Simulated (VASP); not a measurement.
## La: single point with PBE

The system is La.

```
CELL_PARAMETERS angstrom
3.90555 0.00000 0.00000
-1.95278 3.38231 0.00000
0.00000 0.00000 6.26671
ATOMIC_POSITIONS crystal
La 0.33333 0.66667 0.25000
La 0.66667 0.33333 0.75000
```

```json
{
 "Program": "VASP 6.6.1",
 "Task": "single point",
 "Functional": "PBE",
 "Potentials or basis": "VASP PAW PBE potentials, release 64 (La)",
 "Cutoff": "520 eV",
 "k mesh": "15 × 15 × 8",
 "Occupations": "gaussian, width 0.1 eV",
 "Spin": "no spin polarisation",
 "Dipole correction": "no",
 "Further INCAR settings": "ALGO = Fast; EDIFF = 1e-06; NBANDS = 18"
}
```

```
Pressure               : -2.1 GPa
Band gap on the k mesh : zero (bands 11 and 12 overlap by 1.37 eV)
```

Stress tensor (GPa, compression positive):
```
-2.09  0.00  0.00
 0.00 -2.09  0.00
 0.00  0.00 -2.16
```

Levels at points of the mesh, in eV from the Fermi level:
```csv
k point,band 8,band 9,band 10,band 11,band 12,band 13,band 14,band 15
"(0.00, 0.00, 0.00)",-16.17,-3.20,-1.62,1.07,1.25,1.26,1.41,1.47
"(0.00, 0.00, 0.50)",-16.28,-1.96,-1.96,0.55,0.55,1.29,1.29,1.38
```

Wall time 13 min on 1 thread of Intel(R) Xeon(R) Platinum 8259CL CPU @ 2.50GHz (Skylake/Cascade Lake), on a shared host, peak memory 0.36 GiB.

Caveat: spin-orbit coupling is left out, which moves the levels of the heavy elements.
